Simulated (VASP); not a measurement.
# AlRu (CsCl type) (Pm-3m) in VASP: further runs

AlRu (CsCl type) is run at these levels: PBE; tasks: single point, relaxation of cell and atoms.

All numbers are computed with VASP 6.6.1; they aren't measurements. Logs are shortened: lines on timing, memory, paths and dates and some standing lists are left out, and cuts for length are marked.

### Step 1. The cell of the first run

It takes space group Pm-3m (No. 221, cubic). The conventional cell has a = 2.462 Å, b = 2.462 Å, c = 2.462 Å, α = 90.00°, β = 90.00°, γ = 90.00°. Ru (site symmetry m-3m) has 8 Al at 2.13 Å and 6 Ru at 2.46 Å within 2.8 Å. Within 2.8 Å of Al (site symmetry m-3m) lie 8 Ru at 2.13 Å and 6 Al at 2.46 Å.

### Step 2. Single point, PBE

File INCAR:

```
PREC = Accurate
ENCUT = 500
EDIFF = 1E-6
ISMEAR = -1
SIGMA = 0.1
LREAL = False
LASPH = True
NELM = 120
ALGO = Normal
ISIF = 2
LWAVE = False
LCHARG = False
GGA = PE
ISYM = 0
NBANDS = 16
GGA_COMPAT = False
```

File KPOINTS:

```
regular mesh
0
Gamma
  13 13 13
```

File POSCAR:

```
AlRu
1.0
    2.4616467969      0.0000000000      0.0000000000
    0.0000000000      2.4616467969      0.0000000000
    0.0000000000      0.0000000000      2.4616467969
Ru Al
1 1
Direct
    0.0000000000      0.0000000000      0.0000000000
    0.5000000000      0.5000000000      0.5000000000
```

Potentials or basis: VASP PAW PBE potentials, release 64 (Ru_pv, Al).

Command:

```console
cat potpaw_PBE.64/Ru_pv/POTCAR potpaw_PBE.64/Al/POTCAR > POTCAR
mpirun -np 1 vasp_std > vasp.out
```

OUTCAR:

```text
PREC = Accurate
   ENCUT = 500
   EDIFF = 1E-6
   ISMEAR = -1
   LREAL = False
   LASPH = True
   NELM = 120
   ISIF = 2
   GGA = PE
   ISYM = 0

 ion  position               nearest neighbor table
   1  0.000  0.000  0.000-   2 2.13   2 2.13   2 2.13   2 2.13   2 2.13   2 2.13   2 2.13   2 2.13

   2  0.500  0.500  0.500-   1 2.13   1 2.13   1 2.13   1 2.13   1 2.13   1 2.13   1 2.13   1 2.13

IMPORTANT INFORMATION: All symmetrisations will be switched off!
NOSYMM: (Re-)initialisation of all symmetry stuff for point group C_1.

----------------------------------------------------------------------------------------

                                     Primitive cell

  volume of cell :      14.9169

  direct lattice vectors                    reciprocal lattice vectors
     2.461646797  0.000000000  0.000000000     0.406232121  0.000000000  0.000000000
     0.000000000  2.461646797  0.000000000     0.000000000  0.406232121  0.000000000
     0.000000000  0.000000000  2.461646797     0.000000000  0.000000000  0.406232121

  length of vectors
     2.461646797  2.461646797  2.461646797     0.406232121  0.406232121  0.406232121

  position of ions in fractional coordinates (direct lattice)
     0.000000000  0.000000000  0.000000000
     0.500000000  0.500000000  0.500000000

  ion indices of the primitive-cell ions
   primitive index   ion index
                 1           1
                 2           2

----------------------------------------------------------------------------------------

 KPOINTS: regular mesh

Automatic generation of k-mesh.
 Grid dimensions read from file:
 generate k-points for:   13   13   13

 Generating k-lattice:

  Cartesian coordinates                     Fractional coordinates (reciprocal lattice)
     0.031248625  0.000000000  0.000000000     0.076923077  0.000000000  0.000000000
     0.000000000  0.031248625  0.000000000     0.000000000  0.076923077  0.000000000
     0.000000000  0.000000000  0.031248625     0.000000000  0.000000000  0.076923077

  Length of vectors
     0.031248625  0.031248625  0.031248625

  Shift w.r.t. Gamma in fractional coordinates (k-lattice)
     0.000000000  0.000000000  0.000000000

 Subroutine IBZKPT returns following result:
 ===========================================

 Found   1099 irreducible k-points:

 Following reciprocal coordinates:
            Coordinates               Weight
  0.000000  0.000000  0.000000      1.000000
  0.076923  0.000000  0.000000      2.000000
  0.000000  0.076923  0.000000      2.000000
  0.000000  0.000000  0.076923      2.000000
  0.153846  0.000000  0.000000      2.000000
  0.000000  0.153846  0.000000      2.000000
[... 16 lines left out ...]
 -0.076923  0.076923  0.000000      2.000000
 -0.076923  0.000000  0.076923      2.000000
 [... further k-points ...]
   k-points           NKPTS =   1099   k-points in BZ     NKDIM =   1099   number of bands    NBANDS=     16
   number of dos      NEDOS =    301   number of ions     NIONS =      2
   total plane-waves  NPLWV =   5832
   dimension x,y,z NGX =    18 NGY =   18 NGZ =   18
   dimension x,y,z NGXF=    36 NGYF=   36 NGZF=   36
   ions per type =               1   1
   NGX,Y,Z   is equivalent  to a cutoff of  12.16, 12.16, 12.16 a.u.
   NGXF,Y,Z  is equivalent  to a cutoff of  24.31, 24.31, 24.31 a.u.
 SYSTEM =  unknown system
   PREC   = accura    normal or accurate (medium, high low for compatibility)
   ISTART =      0    job   : 0-new  1-cont  2-samecut
   ICHARG =      2    charge: 1-file 2-atom 10-const
   ISPIN  =      1    spin polarized calculation?
   LNONCOLLINEAR =      F non collinear calculations
   LSORBIT =      F    spin-orbit coupling
   LASPH  =      T    aspherical Exc in radial PAW
   ENCUT  =  500.0 eV  36.75 Ry    6.06 a.u.   4.49  4.49  4.49*2*pi/ulx,y,z
   NELM   =    120;   NELMIN=  2; NELMDL= -5     # of ELM steps
   EDIFF  = 0.1E-05   stopping-criterion for ELM
   LREAL  =      F    real-space projection
   EDIFFG = 0.1E-04   stopping-criterion for IOM
   NSW    =      0    number of steps for IOM
   IBRION =     -1    ionic relax: 0-MD 1-quasi-New 2-CG
   NFREE  =      0    steps in history (QN), initial steepest desc. (CG)
   ISIF   =      2    stress and relaxation
   ISYM   =      0    0-nonsym 1-usesym 2-fastsym
   POTIM  = 0.5000    time-step for ionic-motion
   TEBEG  =    0.0;   TEEND  =   0.0 temperature during run
   PSTRESS=    0.0 pullay stress
   NELECT =      17.0000    total number of electrons
   NUPDOWN=      -1.0000    fix difference up-down
   EMIN   =  10.00;   EMAX   =-10.00  energy-range for DOS
   EFERMI =   0.00;   METHOD = LEGACY
   ISMEAR =    -1;   SIGMA  =   0.10  broadening in eV -4-tet -1-fermi 0-gaus
   EFERMI_NEDOS =   21; number of points for ismear=-14 and -15
   IALGO  =     38    algorithm
   IMIX   =      4    mixing-type and parameters
     AMIX     =   0.40;   BMIX     =  1.00
     AMIX_MAG =   1.60;   BMIX_MAG =  1.00
  volume/ion in A,a.u.               =       7.46        50.33
  Fermi-wavevector in a.u.,A,eV,Ry     =   1.710010  3.231451 39.785276  2.924135
  Thomas-Fermi vector in A             =   2.788388
   LORBIT       =      0    0 simple, 1 ext, 2 COOP (PROOUT), +10 PAW based schemes
   GGA     = PE    functional components
   LHFCALC =     F    Hartree Fock is set to
   AEXX    =    0.0000 exact exchange contribution
   IVDW    =     0    specifies the selected vdW correction
   LEPSILON=     F    determine dielectric tensor
   LRPA    =     F    only Hartree local field effects (RPA)
 non-spin polarized calculation
  energy-cutoff  :      500.00
  volume of cell :       14.92
 maximum number of plane-waves:       392
 NGX is ok and might be reduce to    18

 number of electron      17.0000001 magnetization

 Free energy of the ion-electron system (eV)
  ---------------------------------------------------
  ext. energy  EPLUGINS =         0.00000000
  ---------------------------------------------------
  free energy    TOTEN  =        -4.38908612 eV

  energy without entropy =       -4.36742794  energy(sigma->0) =       -4.37825703

 E-fermi :  21.8437     XC(G=0): -15.8891

 val. band max:       21.8118152488   @ k =  -0.3846  -0.3846   0.1538
 cond. band min:      21.8831825902   @ k =  -0.3846   0.0769   0.0769
 fundamental gap:      0.0713673415
 Fermi energy:        21.8436783124

 k-point     1 :       0.0000    0.0000    0.0000
  band No.  band energies     occupation
      1     -20.5293      2.00000
      2     -20.5293      2.00000
      3     -20.5293      2.00000
      4       8.5501      2.00000
      5      13.2080      2.00000
      6      13.2080      2.00000
[... 8 lines left out ...]
     15      36.1828      0.00000
     16      44.3659      0.00000

 k-point     2 :       0.0769    0.0000    0.0000
  band No.  band energies     occupation
      1     -20.6272      2.00000
      2     -20.5217      2.00000
      3     -20.5217      2.00000
      4       8.7534      2.00000
      5      13.2909      2.00000
      6      13.3975      2.00000
[... 8 lines left out ...]
     15      36.8363      0.00000
     16      44.4955      0.00000

 k-point     3 :       0.0000    0.0769    0.0000
  band No.  band energies     occupation
      1     -20.6272      2.00000
      2     -20.5217      2.00000
      3     -20.5217      2.00000
      4       8.7534      2.00000
      5      13.2909      2.00000
      6      13.3975      2.00000
[... 8 lines left out ...]
     15      36.8363      0.00000
     16      44.4955      0.00000

 k-point     4 :       0.0000    0.0000    0.0769
  band No.  band energies     occupation
      1     -20.6272      2.00000
      2     -20.5217      2.00000
      3     -20.5217      2.00000
      4       8.7534      2.00000
      5      13.2909      2.00000
      6      13.3975      2.00000
[... 8 lines left out ...]
     15      36.8363      0.00000
     16      44.4955      0.00000

 k-point     5 :       0.1538    0.0000    0.0000
  band No.  band energies     occupation
      1     -20.8932      2.00000
      2     -20.5007      2.00000
      3     -20.5007      2.00000
      4       9.3152      2.00000
      5      13.5302      2.00000
      6      13.9373      2.00000
[... 8 lines left out ...]
     15      38.1081      0.00000
     16      44.7803      0.00000

 k-point     6 :       0.0000    0.1538    0.0000
  band No.  band energies     occupation
      1     -20.8932      2.00000
      2     -20.5007      2.00000
      3     -20.5007      2.00000
      4       9.3152      2.00000
      5      13.5302      2.00000
      6      13.9373      2.00000
[... 8 lines left out ...]
     15      38.1081      0.00000
     16      44.7803      0.00000
[... 267 lines left out ...]
 k-point    21 :       0.0000    0.0769    0.0769
  band No.  band energies     occupation
      1     -20.6279      2.00000
      2     -20.6103      2.00000
      3     -20.5141      2.00000
      4       8.9551      2.00000
      5      13.4247      2.00000
      6      13.5334      2.00000
[... 8 lines left out ...]
     15      36.7570      0.00000
     16      44.6307      0.00000

 k-point    22 :       0.0769    0.0000    0.0769
  band No.  band energies     occupation
      1     -20.6279      2.00000
      2     -20.6103      2.00000
      3     -20.5141      2.00000
      4       8.9551      2.00000
      5      13.4247      2.00000
      6      13.5334      2.00000
[... 8 lines left out ...]
     15      36.7570      0.00000
     16      44.6307      0.00000

 k-point    23 :      -0.0769    0.0769    0.0000
  band No.  band energies     occupation
      1     -20.6279      2.00000
      2     -20.6103      2.00000
      3     -20.5141      2.00000
      4       8.9551      2.00000
      5      13.4247      2.00000
      6      13.5334      2.00000
[... 8 lines left out ...]
     15      36.7570      0.00000
     16      44.6307      0.00000

 k-point    24 :      -0.0769    0.0000    0.0769
  band No.  band energies     occupation
      1     -20.6279      2.00000
      2     -20.6103      2.00000
      3     -20.5141      2.00000
      4       8.9551      2.00000
      5      13.4247      2.00000
      6      13.5334      2.00000
[... 8 lines left out ...]
     15      36.7570      0.00000
     16      44.6307      0.00000

 [... further k-points ...]

------------------------ aborting loop because EDIFF is reached ----------------------------------------

  FORCE on cell =-STRESS in cart. coord.  units (eV):
  Direction    XX          YY          ZZ          XY          YZ          ZX
  --------------------------------------------------------------------------------------
  -------------------------------------------------------------------------------------
  Total       40.7879667     40.7879662     40.7879656      0.0000001     -0.0000001     -0.0000002
  in kB     4380.9209797   4380.9209281   4380.9208641      0.0000117     -0.0000114     -0.0000165
  external PRESSURE =    4380.9209240 kB  Pullay stress =       0.0000000 kB

 VOLUME and BASIS-vectors are now :
 -----------------------------------------------------------------------------
  energy-cutoff  :      500.00
  volume of cell :       14.92
      direct lattice vectors                 reciprocal lattice vectors
     2.461646797  0.000000000  0.000000000     0.406232121  0.000000000  0.000000000
     0.000000000  2.461646797  0.000000000     0.000000000  0.406232121  0.000000000
     0.000000000  0.000000000  2.461646797     0.000000000  0.000000000  0.406232121

 POSITION                                       TOTAL-FORCE (eV/Angst)
 -----------------------------------------------------------------------------------
      0.00000      0.00000      0.00000        -0.000000      0.000000     -0.000000
      1.23082      1.23082      1.23082         0.000000     -0.000000      0.000000
 -----------------------------------------------------------------------------------
    total drift:                               -0.000000      0.000000     -0.000000

  FREE ENERGIE OF THE ION-ELECTRON SYSTEM (eV)
  ---------------------------------------------------
  free  energy   TOTEN  =        -4.3890861209 eV

  energy  without entropy=       -4.3674279375  energy(sigma->0) =       -4.37825703
```

Wall time 2.4 min (1 thread of Intel Xeon (Emerald Rapids), shared host); peak memory 0.33 GiB.

Results:

```yaml
Free_energy: -4.3891 eV
Pressure: 438.1 GPa
Band_gap_on_the_k_mesh: zero (an odd number of electrons rules out a gap without spin polarisation)
```

Caveat: the cell stands under pressure.

### Step 3. Single point, PBE (8.68 Å³/atom)

This run uses another cell than the first one, of 8.68 Å³/atom.

File INCAR:

```
SYSTEM = AlRu
ALGO = Normal
EDIFF = 1E-6
ENCUT = 500
GGA = PE
GGA_COMPAT = .FALSE.
ISIF = 2
ISMEAR = -1
LASPH = .TRUE.
LCHARG = .FALSE.
LREAL = .FALSE.
LWAVE = .FALSE.
NBANDS = 16
NELM = 120
PREC = Accurate
SIGMA = 0.1
```

File KPOINTS:

```
k-points
0
G
  13 13 13
  0 0 0
```

File POSCAR:

```
AlRu
1.0
    2.5891954447      0.0000000000      0.0000000000
    0.0000000000      2.5891954447      0.0000000000
    0.0000000000      0.0000000000      2.5891954447
Ru Al
1 1
Direct
    0.0000000000      0.0000000000      0.0000000000
    0.5000000000      0.5000000000      0.5000000000
```

Potentials or basis: VASP PAW PBE potentials, release 64 (Ru_pv, Al).

Command:

```console
cat potpaw_PBE.64/Ru_pv/POTCAR potpaw_PBE.64/Al/POTCAR > POTCAR
mpirun -np 1 vasp_std > vasp.out
```

Wall time 9.6 s (1 thread of Intel Xeon 8481C, shared host); peak memory 0.14 GiB.

It converged, with:

| Item | Value |
| --- | --- |
| Free energy | -9.3873 eV |
| Pressure | 238.2 GPa |
| Band gap on the k mesh | zero (an odd number of electrons rules out a gap without spin polarisation) |

Levels at points of the mesh, in eV from the Fermi level:
```
           k point  band 7  band 8  band 9  band 10  band 11  band 12
(0.00, 0.00, 0.00)    0.21    0.21    0.21     8.56     8.56     8.56
```

Caveat: the cell stands under pressure; an empty level that is flat over the whole mesh can mark a ghost state of the potentials, or a narrow d or f band.

### Step 4. Single point, PBE (13.56 Å³/atom)

This run uses another cell than the first one, of 13.56 Å³/atom.

File INCAR:

```
SYSTEM = AlRu
PREC = Accurate
ENCUT = 500
EDIFF = 1E-6
ISMEAR = -1
SIGMA = 0.1
LREAL = .FALSE.
LASPH = .TRUE.
NELM = 120
ALGO = Normal
ISIF = 2
LWAVE = .FALSE.
LCHARG = .FALSE.
GGA = PE
NBANDS = 16
GGA_COMPAT = .FALSE.
```

File KPOINTS:

```
regular mesh
0
G
  13 13 13
  0 0 0
```

File POSCAR:

```
AlRu
1.0
    3.0044951660      0.0000000000      0.0000000000
    0.0000000000      3.0044951660      0.0000000000
    0.0000000000      0.0000000000      3.0044951660
Ru Al
1 1
Direct
    0.0000000000      0.0000000000      0.0000000000
    0.5000000000      0.5000000000      0.5000000000
```

Command:

```console
cat potpaw_PBE.64/Ru_pv/POTCAR potpaw_PBE.64/Al/POTCAR > POTCAR
mpirun -np 1 vasp_std > vasp.out
```

Run time: 10 s. Hardware: 1 thread of Intel Xeon 8481C, shared host; peak memory 0.16 GiB.

The run converged. Its results:

- Free energy: -14.2875 eV
- Pressure: 0.0 GPa
- Band gap on the k mesh: zero (an odd number of electrons rules out a gap without spin polarisation)

Levels at points of the mesh, in eV from the Fermi level:
| k point | band 5 | band 6 | band 7 | band 8 | band 9 | band 10 | band 11 | band 12 | band 13 | band 14 |
| --- | --- | --- | --- | --- | --- | --- | --- | --- | --- | --- |
| (0.00, 0.00, 0.00) | -3.53 | -3.53 | 0.15 | 0.15 | 0.15 | 5.98 | 5.98 | 5.98 | 10.87 | 10.87 |

### Step 5. Relaxation of cell and atoms, PBE

This run uses another cell than the first one, of 12.55 Å³/atom.

File INCAR:

```
ALGO = Normal
EDIFF = 1E-7
EDIFFG = -0.005
ENCUT = 500
GGA = PE
GGA_COMPAT = F
IBRION = 2
ISIF = 3
ISMEAR = -1
LASPH = T
LCHARG = F
LREAL = F
LWAVE = F
NELM = 120
NELMIN = 4
NSW = 60
PREC = Accurate
SIGMA = 0.1
```

File KPOINTS:

```
k-points
0
Gamma
  13 13 13
```

File POSCAR:

```
AlRu
1.0
    2.9282441582      0.0000000000      0.0000000000
    0.0000000000      2.9282441582      0.0000000000
    0.0000000000      0.0000000000      2.9282441582
Ru Al
1 1
Direct
    0.0000000000      0.0000000000      0.0000000000
    0.5000000000      0.5000000000      0.5000000000
```

Command:

```console
cat potpaw_PBE.64/Ru_pv/POTCAR potpaw_PBE.64/Al/POTCAR > POTCAR
mpirun -np 1 vasp_std > vasp.out
```

Wall time 33 s (1 thread of Intel Xeon 8481C, shared host); peak memory 0.16 GiB.

Results (log left out):

* Free energy: -14.2867 eV
* Relaxed volume: 13.56 Å³/atom
* Relaxed cell: a = 3.005 Å, b = 3.005 Å, c = 3.005 Å, α = 90.00°, β = 90.00°, γ = 90.00°
* Space group after relaxing (to 0.1 Å): Pm-3m (No. 221)
* Energy gained by relaxing: 54.5 meV/atom
* Ionic steps: 4
* Pressure after relaxing: -0.1 GPa
* Band gap on the k mesh: zero (an odd number of electrons rules out a gap without spin polarisation)

The path:
```
step  energy change (eV)  largest force (eV/Å)  pressure (GPa)  volume (Å³)
   1              0.0000                0.0000           18.59        25.11
   2              0.1411                0.0000          -19.52        30.78
   3             -0.1088                0.0000           -0.55        27.20
   4             -0.1089                0.0000           -0.05        27.13
```

Final structure:
```
Ru Al
1.0
     3.00478    0.00000    0.00000
     0.00000    3.00478    0.00000
     0.00000    0.00000    3.00478
Ru Al
1 1
Cartesian
  0.0000 0.0000 0.0000
  1.5024 1.5024 1.5024
```

Levels at points of the mesh, in eV from the Fermi level:
| k point | band 5 | band 6 | band 7 | band 8 | band 9 | band 10 | band 11 | band 12 |
| --- | --- | --- | --- | --- | --- | --- | --- | --- |
| (0.00, 0.00, 0.00) | -3.53 | -3.53 | 0.15 | 0.15 | 0.15 | 5.98 | 5.98 | 5.98 |

### Step 6. Overview

| task | cell | gap on the mesh (eV) | pressure (GPa) |
| --- | --- | --- | --- |
| single point | a = 2.462 Å, 2 atoms | none | 438.1 |
| single point | a = 2.589 Å, 2 atoms | none | 238.2 |
| single point | a = 3.004 Å, 2 atoms | none | 0.0 |
| relaxation of cell and atoms | relaxed from a = 2.928 Å, 2 atoms | none | -0.1 |

Alike in all rows: level PBE; potentials or basis VASP PAW PBE potentials, release 64 (Ru_pv, Al); no spin polarisation; k mesh 13 × 13 × 13; cutoff (eV) 500; smearing fermi-dirac 0.1 eV.

Caveats: the cell stands under pressure (at least some runs); an empty level that is flat over the whole mesh can mark a ghost state of the potentials, or a narrow d or f band (at least some runs).

Absolute energies hang on the potentials; compare differences alone.

The gap in the log of VASP goes by the Fermi energy; the results here count the filled bands.